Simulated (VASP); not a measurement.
A run of VASP 6.6.1:

INCAR

```
SYSTEM = Nb
PREC = Accurate ; ENCUT = 520
EDIFF = 1E-6 ; ISMEAR = -1
SIGMA = 0.05 ; LREAL = .False.
LASPH = .True. ; NELM = 150
ALGO = Normal ; ISIF = 2
LWAVE = .False. ; LCHARG = .True.
ISPIN = 2 ; MAGMOM = 1 1
LORBIT = 11 ; LMAXMIX = 4
GGA = PE ; LELF = .True.
LVHAR = .True. ; NBANDS = 24
```

File KPOINTS:

```
regular mesh
0
Gamma
  14 14 7
  0 0 0
```

File POSCAR:

```
Nb
1.0
    2.8319312343      0.0000000000      0.0000000000
   -1.4159656172      2.4525243907      0.0000000000
    0.0000000000      0.0000000000      5.1644204596
Nb
2
Direct
    0.3333333333      0.6666666667      0.2500000000
    0.6666666667      0.3333333333      0.7500000000
```

Potentials or basis: VASP PAW PBE potentials, release 64 (Nb_sv).

Run with:

```console
$ cat potpaw_PBE.64/Nb_sv/POTCAR > POTCAR
$ mpirun -np 1 vasp_std > vasp.out
```

Hardware: 1 thread of Intel(R) Xeon(R) Platinum 8488C (Sapphire Rapids), on a shared host.

Problem. Estimate the wall time of this run.

Solution. Wall time 2 min on 1 thread of Intel(R) Xeon(R) Platinum 8488C (Sapphire Rapids) (shared host), peak memory 0.25 GiB. Counts: scf iterations 15, k points 96.
